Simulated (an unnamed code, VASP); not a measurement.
## Two plane-wave programs on SiC

INCAR

```
PREC     = Accurate       # precision mode
ENCUT    = 520            # plane-wave cutoff, eV
EDIFF    = 1E-8           # SCF threshold, eV
ISMEAR   = -1             # smearing method
SIGMA    = 0.02           # smearing width, eV
LREAL    = F              # projectors in reciprocal space
LASPH    = T              # aspherical terms in the spheres
NELM     = 80             # most SCF steps
ALGO     = Normal         # electronic algorithm
ISIF     = 2              # what is computed and relaxed
LWAVE    = F              # write WAVECAR
LCHARG   = F              # write CHGCAR
GGA      = PE             # functional
LEFG     = T            
NBANDS   = 36             # bands
```

File KPOINTS:

```
regular mesh
0
Gamma
  10 10 2
```

Contents of POSCAR:

```
SiC
1.0
    1.5591510065     -2.7026027097      0.0000000000
    1.5591510065      2.7026027097      0.0000000000
    0.0000000000      0.0000000000     15.3208951886
Si C
6 6
Direct
    0.1666620609      0.8333379391      0.8577214520
    0.8333379391      0.1666620609      0.3577214520
    0.5001149274      0.4998850726      0.5245066742
    0.4998850726      0.5001149274      0.0245066742
    0.8334420063      0.1665579937      0.6912249934
    0.1665579937      0.8334420063      0.1912249934
    0.5001800044      0.4998199956      0.6498136388
    0.4998199956      0.5001800044      0.1498136388
    0.1666200921      0.8333799079      0.9826819951
    0.8333799079      0.1666200921      0.4826819951
    0.8333969726      0.1666030274      0.8161912464
    0.1666030274      0.8333969726      0.3161912464
```

Input for the unnamed code:

```yaml
crystal:
  lattice:
    - [1.5591510065, -2.7026027097, 0.0]
    - [1.5591510065, 2.7026027097, 0.0]
    - [0.0, 0.0, 15.3208951886]
  atoms:
    - { symbol: Si, position: [0.1666620609, 0.8333379391, 0.857721452] }
    - { symbol: Si, position: [0.8333379391, 0.1666620609, 0.357721452] }
    - { symbol: Si, position: [0.5001149274, 0.4998850726, 0.5245066742] }
    - { symbol: Si, position: [0.4998850726, 0.5001149274, 0.0245066742] }
    - { symbol: Si, position: [0.8334420063, 0.1665579937, 0.6912249934] }
    - { symbol: Si, position: [0.1665579937, 0.8334420063, 0.1912249934] }
    - { symbol: C, position: [0.5001800044, 0.4998199956, 0.6498136388] }
    - { symbol: C, position: [0.4998199956, 0.5001800044, 0.1498136388] }
    - { symbol: C, position: [0.1666200921, 0.8333799079, 0.9826819951] }
    - { symbol: C, position: [0.8333799079, 0.1666200921, 0.4826819951] }
    - { symbol: C, position: [0.8333969726, 0.1666030274, 0.8161912464] }
    - { symbol: C, position: [0.1666030274, 0.8333969726, 0.3161912464] }
kpoints:
  mp_grid: { grid: [10, 10, 2] }
scf:
  occupations: { method: fermi_dirac, width: 0.02 }
hamiltonian:
  xc: pbe
  pseudopotentials: { kind: paw }
output:
  forces: true
  stress: true
  populations: true
  efg: { contact_densities: true }
  write_density: true
  write_potential: true
  elf: true
  volumetric_format: npy
```

Change from the starting cell: volume scaled by 1.04.

Alike in both runs: task electric field gradients; functional PBE; k mesh 10 × 10 × 2; occupations fermi-dirac, width 0.02 eV; no spin polarisation.

```csv
,VASP,unnamed code
version,VASP 6.6.1,unnamed code
potentials or method,"VASP PAW PBE potentials, release 64 (Si, C)","plane-wave PAW, scalar-relativistic"
plane-wave cutoff (eV),520,420
valence electrons in the cell,48,48
```

|  | VASP | unnamed code | unnamed code less VASP |
| --- | --- | --- | --- |
| gap on the k mesh at the Fermi level (eV) | 2.03 | 2.03 | +0.001 |
| pressure (GPa) | -5.0 | -5.0 | +0.04 |
| traceless stress, the component that is largest in VASP (GPa) | 0.26 | 0.26 | -0.001 |
| rms of the force components (eV/Å) | 0.004 | 0.004 | -0.0003 |
| size of Vzz on the site where it differs most (V/Å²) | 0.4 | 0.6 | +0.16 |

Atom by atom the forces differ by 0.000 eV/Å (rms over components). The functional is the same, so the differences come from potentials, cutoffs and numerics.

How long it took:

|  | unnamed code | VASP |
| --- | --- | --- |
| wall time | 33 s | not given |
| run on | 1 thread | 1 core |
| processor | Arm Neoverse V2 | Intel Xeon Platinum 8259CL (Skylake/Cascade Lake) |
| launch command | `dft run input.yaml --threads 1 --pin off --max-ram 2560MiB --backend cpu --events-out ev --progress --plain --runs-dir out` | `mpirun -np 1 vasp_std > vasp.out` |

Each time is that of a single run on a shared host, so it is rough. A time includes anything else that the run computed. The unnamed code was a development build.
